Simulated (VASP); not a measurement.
**SnI2: G0W0 quasiparticle levels with LDA**

SnI2:

```xyz
3
Lattice="0.0000 3.9144 3.9144 3.9144 0.0000 3.9144 3.9144 3.9144 0.0000" Properties=species:S:1:pos:R:3 pbc="T T T"
Sn    0.0000    0.0000    0.0000
I     1.9572    1.9572    1.9572
I     5.8716    5.8716    5.8716
```

```
Program                         : VASP 6.6.1
Task                            : G0W0 quasiparticle levels
Functional                      : LDA
Potentials or basis             : VASP PAW LDA potentials, release 64 (Sn_d_GW, I_GW)
Cutoff                          : 500 eV
k mesh                          : 2 × 2 × 2
Occupations                     : gaussian, width 0.01 eV
Spin                            : no spin polarisation
Dipole correction               : no
GW scheme                       : G0W0
GW iterations                   : 1
Cutoff of the response function : 200
Frequency points                : 48
Empty bands                     : 159
Further INCAR settings          : ALGO = EVGW0; EDIFF = 1e-08; NBANDS = 173
```

| Property | Result |
| --- | --- |
| Quasiparticle gap | 2.19 eV |
| Least direct quasiparticle gap | 2.29 eV |
| Band gap of the starting levels on the mesh | 1.52 eV |
| Least direct gap of the starting levels on the mesh | 1.52 eV |

Wall time 2.7 min on 1 thread of Intel(R) Xeon(R) 6975P-C (Granite Rapids), on a shared host, peak memory 1.2 GiB.

Caveat: the k points lie up to 0.70 Å⁻¹ apart; bands, screening cutoff and mesh are small and nothing is extrapolated, so the quasiparticle values aren't converged; spin-orbit coupling is left out, which moves the levels of the heavy elements.
